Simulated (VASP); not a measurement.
Set up this calculation in VASP 6.6.1, as the native input.

```
Task                   : single point
Functional             : PBEsol
Potentials or basis    : VASP PAW PBE potentials, release 64 (Y_sv)
Cutoff                 : 520 eV
k mesh                 : 12 × 12 × 12
Occupations            : fermi-dirac, width 0.1 eV
Spin                   : no spin polarisation
Dipole correction      : no
Further INCAR settings : ALGO = Normal; EDIFF = 1e-06; NBANDS = 30
```

The structure of Y lies in POSCAR:

```
Y
1.0
   -2.3930712373      2.3930712373      2.3044472829
    2.3930712373     -2.3930712373      2.3044472829
    2.3930712373      2.3930712373     -2.3044472829
Y
4
Direct
    0.8172963781      0.6827036219      0.5000000000
    0.1827036219      0.3172963781      0.5000000000
    0.3172963781      0.8172963781      0.1345927563
    0.6827036219      0.1827036219      0.8654072437
```

These files were run (other wordings do the same):

INCAR

```
ALGO     = Normal         # electronic algorithm
EDIFF    = 1E-6           # SCF threshold, eV
ENCUT    = 520            # plane-wave cutoff, eV
GGA      = PS             # functional
ISIF     = 2              # what is computed and relaxed
ISMEAR   = -1             # smearing method
LASPH    = T              # aspherical terms in the spheres
LCHARG   = F              # write CHGCAR
LREAL    = F              # projectors in reciprocal space
LWAVE    = F              # write WAVECAR
NBANDS   = 30             # bands
NELM     = 100            # most SCF steps
PREC     = Accurate       # precision mode
SIGMA    = 0.1            # smearing width, eV
```

KPOINTS

```
k-points
0
Gamma
  12 12 12
```

Potentials or basis: VASP PAW PBE potentials, release 64 (Y_sv).

Launch:

```bash
$ cat potpaw_PBE.64/Y_sv/POTCAR > POTCAR
$ mpirun -np 1 vasp_std > vasp.out
```

It gave:

```
Pressure               : 139.0 GPa
Band gap on the k mesh : zero (bands 22 and 23 overlap by 1.73 eV)
```

Caveat: the cell stands under pressure; the PAW data sets were made with another functional, which shifts forces and pressure a little.

Run time: 2.4 min on 1 thread of Intel(R) Xeon(R) 6975P-C (Granite Rapids), on a shared host, peak memory 0.33 GiB.
